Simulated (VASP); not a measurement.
Here is a VASP 6.6.1 calculation.

The input POSCAR:

```
Ge
1.0
    0.0000000000      2.7580507500      2.8287700000
    2.7580507500      0.0000000000      2.8287700000
    2.7580507500      2.7580507500      0.0000000000
Ge
2
Direct
    0.5000000000      0.5000000000      0.5000000000
    0.7500000000      0.7500000000      0.7500000000
```

The input INCAR.step1:

```
ALGO = Normal
EDIFF = 1E-4
ENCUT = 520
GGA = PE
ISMEAR = 0
LASPH = True
LCHARG = False
LREAL = False
LWAVE = True
NBANDS = 21
NELM = 60
PREC = Accurate
SIGMA = 0.05
```

File INCAR.step2:

```
ALGO = Normal
EDIFF = 1E-7
ENCUT = 520
ISIF = 2
ISMEAR = 0
ISTART = 1
LASPH = True
LCHARG = True
LELF = True
LMIXTAU = True
LREAL = False
LVHAR = True
LWAVE = False
METAGGA = R2SCAN
NBANDS = 21
NELM = 60
PREC = Accurate
SIGMA = 0.05
```

File KPOINTS:

```
k-points
0
Gamma
  10 10 10
```

Potentials or basis: VASP PAW PBE potentials, release 64 (Ge_d).

Launch:

```sh
$ cat potpaw_PBE.64/Ge_d/POTCAR > POTCAR
$ cp INCAR.step1 INCAR
$ mpirun -np 1 vasp_std > vasp.out
$ cp INCAR.step2 INCAR
$ mpirun -np 1 vasp_std > vasp.out
```

(1) Estimate the pressure.

(2) What does it give for the band gap on the k mesh?

## Answers

(1) 5.0 GPa.

(2) 0.53 eV (least direct gap 0.82 eV).

Caveat: the cell differs from its parent crystal (strain -0.025 along x and y, +0.000 along z); the cell stands under pressure; the PAW data sets were made with another functional, which shifts forces and pressure a little.

Timing: the r2SCAN single point behind this (2 atoms in its input) took 6 min of wall time on one MPI rank of Intel Xeon Platinum 8259CL (Skylake/Cascade Lake). The host was shared, so the time is rough.
